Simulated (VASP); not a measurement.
# MgO (P6_3mc) in VASP: further runs, part 2 of 2

VASP 6.6.1. The steps go on from the part before.

### 6 Single point, PBE

This run uses another cell than the first one, of 12.18 Å³/atom.

INCAR

```
SYSTEM = MgO
PREC = Accurate
ENCUT = 520
EDIFF = 1E-6
ISMEAR = -1
SIGMA = 0.02
LREAL = .False.
LASPH = .True.
NELM = 60
ALGO = Normal
ISIF = 2
LWAVE = .False.
LCHARG = .True.
GGA = PE
LELF = .True.
LVHAR = .True.
NBANDS = 16
```

KPOINTS

```
Automatic mesh
0
Gamma
  12 12 6
  0 0 0
```

POSCAR

```
MgO
1.0
    3.3138559196      0.0000000000      0.0000000000
   -1.6569279599      2.8698834109      0.0000000000
    0.0000000000      0.0000000000      5.1241531402
Mg O
2 2
Direct
    0.3333333333      0.6666666667     -0.0083264846
    0.6666666667      0.3333333333      0.4916735154
    0.3333333333      0.6666666667      0.3833264846
    0.6666666667      0.3333333333      0.8833264846
```

Potentials or basis: VASP PAW PBE potentials, release 64 (Mg, O).

Started as:

```
> cat potpaw_PBE.64/Mg/POTCAR potpaw_PBE.64/O/POTCAR > POTCAR
> mpirun -np 1 vasp_std > vasp.out
```

OUTCAR:

```text
SYSTEM = MgO
   PREC = Accurate
   ENCUT = 520
   EDIFF = 1E-6
   ISMEAR = -1
   LREAL = .False.
   LASPH = .True.
   NELM = 60
   ISIF = 2
   GGA = PE

 ion  position               nearest neighbor table
   1  0.333  0.667  0.992-   4 1.99   4 1.99   4 1.99   3 2.01   2 3.20   2 3.20   2 3.20   2 3.20
                             2 3.20   2 3.20
   2  0.667  0.333  0.492-   3 1.99   3 1.99   3 1.99   4 2.01   1 3.20   1 3.20   1 3.20   1 3.20
                             1 3.20   1 3.20
   3  0.333  0.667  0.383-   2 1.99   2 1.99   2 1.99   1 2.01
   4  0.667  0.333  0.883-   1 1.99   1 1.99   1 1.99   2 2.01

  LATTYP: Found a hexagonal cell.
 ALAT       =     3.3138559196
 C/A-ratio  =     1.5462812097

  Lattice vectors:

 A1 = (   3.3138559196,   0.0000000000,   0.0000000000)
 A2 = (  -1.6569279599,   2.8698834109,   0.0000000000)
 A3 = (   0.0000000000,   0.0000000000,   5.1241531402)

Analysis of symmetry for initial positions (statically):
=====================================================================
 Subroutine PRICEL returns:
 Original cell was already a primitive cell.

 Routine SETGRP: Setting up the symmetry group for a
 hexagonal supercell.

 Subroutine GETGRP returns: Found 12 space group operations
 (whereof  6 operations were pure point group operations)
 out of a pool of 24 trial point group operations.

The static configuration has the point symmetry C_3v.
 The point group associated with its full space group is C_6v.

Analysis of symmetry for dynamics (positions and initial velocities):
=====================================================================
 Subroutine PRICEL returns:
 Original cell was already a primitive cell.

 Routine SETGRP: Setting up the symmetry group for a
 hexagonal supercell.

 Subroutine GETGRP returns: Found 12 space group operations
 (whereof  6 operations were pure point group operations)
 out of a pool of 24 trial point group operations.

The dynamic configuration has the point symmetry C_3v.
 The point group associated with its full space group is C_6v.

 Subroutine INISYM returns: Found 12 space group operations
 (whereof  6 operations are pure point group operations),
 and found     1 'primitive' translations

----------------------------------------------------------------------------------------

                                     Primitive cell

  volume of cell :      48.7326

  direct lattice vectors                    reciprocal lattice vectors
     3.313855920  0.000000000  0.000000000     0.301763270  0.174223105  0.000000000
    -1.656927960  2.869883411  0.000000000     0.000000000  0.348446211  0.000000000
     0.000000000  0.000000000  5.124153140     0.000000000  0.000000000  0.195154199

  length of vectors
     3.313855920  3.313855920  5.124153140     0.348446211  0.348446211  0.195154199

  position of ions in fractional coordinates (direct lattice)
     0.333333333  0.666666667  0.991673515
     0.666666667  0.333333333  0.491673515
     0.333333333  0.666666667  0.383326485
     0.666666667  0.333333333  0.883326485

  ion indices of the primitive-cell ions
   primitive index   ion index
                 1           1
                 2           2
                 3           3
                 4           4

[... 31 lines left out ...]
  0.250000  0.000000  0.000000      6.000000
  0.333333  0.000000  0.000000      6.000000
  0.416667  0.000000  0.000000      6.000000
[... 16 lines left out ...]
  0.250000  0.000000  0.166667     12.000000
  0.333333  0.000000  0.166667     12.000000
 [... further k-points ...]
   k-points           NKPTS =     76   k-points in BZ     NKDIM =     76   number of bands    NBANDS=     16
   number of dos      NEDOS =    301   number of ions     NIONS =      4
   total plane-waves  NPLWV =  31360
   dimension x,y,z NGX =    28 NGY =   28 NGZ =   40
   dimension x,y,z NGXF=    56 NGYF=   56 NGZF=   80
   ions per type =               2   2
   NGX,Y,Z   is equivalent  to a cutoff of  14.05, 14.05, 12.98 a.u.
   NGXF,Y,Z  is equivalent  to a cutoff of  28.09, 28.09, 25.95 a.u.
 SYSTEM =  MgO
   PREC   = accura    normal or accurate (medium, high low for compatibility)
   ISTART =      0    job   : 0-new  1-cont  2-samecut
   ICHARG =      2    charge: 1-file 2-atom 10-const
   ISPIN  =      1    spin polarized calculation?
   LNONCOLLINEAR =      F non collinear calculations
   LSORBIT =      F    spin-orbit coupling
   LASPH  =      T    aspherical Exc in radial PAW
   ENCUT  =  520.0 eV  38.22 Ry    6.18 a.u.   6.16  6.16  9.53*2*pi/ulx,y,z
   NELM   =     60;   NELMIN=  2; NELMDL= -5     # of ELM steps
   EDIFF  = 0.1E-05   stopping-criterion for ELM
   LREAL  =      F    real-space projection
   EDIFFG = 0.1E-04   stopping-criterion for IOM
   NSW    =      0    number of steps for IOM
   IBRION =     -1    ionic relax: 0-MD 1-quasi-New 2-CG
   NFREE  =      0    steps in history (QN), initial steepest desc. (CG)
   ISIF   =      2    stress and relaxation
   ISYM   =      2    0-nonsym 1-usesym 2-fastsym
   POTIM  = 0.5000    time-step for ionic-motion
   TEBEG  =    0.0;   TEEND  =   0.0 temperature during run
   PSTRESS=    0.0 pullay stress
   NELECT =      16.0000    total number of electrons
   NUPDOWN=      -1.0000    fix difference up-down
   EMIN   =  10.00;   EMAX   =-10.00  energy-range for DOS
   EFERMI =   0.00;   METHOD = LEGACY
   ISMEAR =    -1;   SIGMA  =   0.02  broadening in eV -4-tet -1-fermi 0-gaus
   EFERMI_NEDOS =   21; number of points for ismear=-14 and -15
   IALGO  =     38    algorithm
   IMIX   =      4    mixing-type and parameters
     AMIX     =   0.40;   BMIX     =  1.00
     AMIX_MAG =   1.60;   BMIX_MAG =  1.00
  volume/ion in A,a.u.               =      12.18        82.22
  Fermi-wavevector in a.u.,A,eV,Ry     =   1.129384  2.134226 17.354332  1.275507
  Thomas-Fermi vector in A             =   2.266077
   LORBIT       =      0    0 simple, 1 ext, 2 COOP (PROOUT), +10 PAW based schemes
   GGA     = PE    functional components
   LHFCALC =     F    Hartree Fock is set to
   AEXX    =    0.0000 exact exchange contribution
   IVDW    =     0    specifies the selected vdW correction
   LEPSILON=     F    determine dielectric tensor
   LRPA    =     F    only Hartree local field effects (RPA)
 non-spin polarized calculation
  energy-cutoff  :      520.00
  volume of cell :       48.73
 maximum number of plane-waves:      1339
 NGX is ok and might be reduce to    28

 number of electron      15.9999996 magnetization

 Free energy of the ion-electron system (eV)
  ---------------------------------------------------
  ext. energy  EPLUGINS =         0.00000000
  ---------------------------------------------------
  free energy    TOTEN  =       -23.53494944 eV

  energy without entropy =      -23.53494944  energy(sigma->0) =      -23.53494944

 E-fermi :   1.3133     XC(G=0):  -9.6054

 val. band max:        0.8805430880   @ k =   0.0000   0.0000   0.0000
 cond. band min:       4.2774695940   @ k =   0.0000   0.0000   0.0000
 fundamental gap:      3.3969265060
 Fermi energy:         1.3133490617

 k-point     1 :       0.0000    0.0000    0.0000
  band No.  band energies     occupation
      1     -15.1902      2.00000
      2     -14.4715      2.00000
      3      -2.2495      2.00000
      4       0.2857      2.00000
      5       0.2857      2.00000
      6       0.5777      2.00000
[... 433 lines left out ...]
      3      -1.7398      2.00000
      4      -1.3007      2.00000
      5      -0.7153      2.00000
      6      -0.0866      2.00000
[... 8 lines left out ...]
     15      15.3566      0.00000
     16      16.3818      0.00000

 [... further k-points ...]

------------------------ aborting loop because EDIFF is reached ----------------------------------------

  FORCE on cell =-STRESS in cart. coord.  units (eV):
  Direction    XX          YY          ZZ          XY          YZ          ZX
  --------------------------------------------------------------------------------------
  -------------------------------------------------------------------------------------
  Total       -0.1188909     -0.1188909     -0.1250339      0.0000000     -0.0000000      0.0000000
  in kB       -3.9087626     -3.9087626     -4.1107254      0.0000000     -0.0000000      0.0000000
  external PRESSURE =      -3.9760835 kB  Pullay stress =       0.0000000 kB

 VOLUME and BASIS-vectors are now :
 -----------------------------------------------------------------------------
  energy-cutoff  :      520.00
  volume of cell :       48.73
      direct lattice vectors                 reciprocal lattice vectors
     3.313855920  0.000000000  0.000000000     0.301763270  0.174223105  0.000000000
    -1.656927960  2.869883411  0.000000000     0.000000000  0.348446211  0.000000000
     0.000000000  0.000000000  5.124153140     0.000000000  0.000000000  0.195154199

 POSITION                                       TOTAL-FORCE (eV/Angst)
 -----------------------------------------------------------------------------------
     -0.00000      1.91326      5.08149        -0.000000      0.000000     -0.000419
      1.65693      0.95663      2.51941         0.000000      0.000000     -0.000419
     -0.00000      1.91326      1.96422        -0.000000      0.000000      0.000419
      1.65693      0.95663      4.52630        -0.000000     -0.000000      0.000419
 -----------------------------------------------------------------------------------
    total drift:                               -0.000000     -0.000000     -0.001469

  FREE ENERGIE OF THE ION-ELECTRON SYSTEM (eV)
  ---------------------------------------------------
  free  energy   TOTEN  =       -23.5349494350 eV

  energy  without entropy=      -23.5349494350  energy(sigma->0) =      -23.53494944
```

stdout:

```text
POSCAR found type information on POSCAR MgO
 POSCAR found :  2 types and       4 ions
 scaLAPACK will be used
 LDA part: xc-table for (Slater+PW92), standard interpolation
 POSCAR, INCAR and KPOINTS ok, starting setup
 FFT: planning ... GRIDC
 FFT: planning ... GRID_SOFT
 FFT: planning ... GRID
 WAVECAR not read
 entering main loop
```

Wall time 47 s (1 thread of Intel Xeon Platinum 8375C at 2.90GHz (Ice Lake), shared host); peak memory 0.21 GiB.

Results:

- Free energy: -23.5349 eV
- Pressure: -0.4 GPa
- Band gap on the k mesh: 3.40 eV

Caveat: the structure was generated, so it needn't be the stable form of MgO.

### 7 Overview

| level | potentials or basis | cell | k mesh | smearing | gap on the mesh (eV) | pressure (GPa) | largest force (eV/Å) |
| --- | --- | --- | --- | --- | --- | --- | --- |
| LDA | VASP PAW LDA potentials, release 64 (Mg, O) | a = 3.271, b = 3.271, c = 4.921 Å, angles 90.0, 90.0, 120.0°, 4 atoms, atomic positions A | 12 × 12 × 4 | fermi-dirac 0.02 eV | 3.55 | -1.1 | - |
| PBEsol | VASP PAW PBE potentials, release 64 (Mg, O) | a = 3.302, b = 3.302, c = 5.024 Å, angles 90.0, 90.0, 120.0°, 4 atoms, atomic positions B | 12 × 12 × 4 | fermi-dirac 0.02 eV | 3.36 | -0.3 | - |
| PBE | VASP PAW PBE potentials, release 64 (Mg, O) | a = 3.288, b = 3.288, c = 5.034 Å, angles 90.0, 90.0, 120.0°, 4 atoms, atomic positions C | 12 × 12 × 6 | fermi-dirac 0.02 eV | 3.54 | 3.5 | 0.01 |
| LDA | VASP PAW LDA potentials, release 64 (Mg, O) | a = 3.288, b = 3.288, c = 5.034 Å, angles 90.0, 90.0, 120.0°, 4 atoms, atomic positions C | 12 × 12 × 6 | gaussian 0.01 eV | 3.43 | -4.8 | 0.02 |
| PBE | VASP PAW PBE potentials, release 64 (Mg, O) | a = 3.314, b = 3.314, c = 5.124 Å, angles 90.0, 90.0, 120.0°, 4 atoms, atomic positions D | 12 × 12 × 6 | fermi-dirac 0.02 eV | 3.40 | -0.4 | - |

Alike in all rows: task single point; no spin polarisation; cutoff (eV) 520.

Caveats: the structure was generated, so it needn't be the stable form of MgO; the PAW data sets were made with another functional, which shifts forces and pressure a little (at least some runs); the cell stands under pressure (at least some runs); the cell stands under tension (at least some runs).

Total energies depend on the potentials used, so only differences within one code and one set of settings carry meaning.
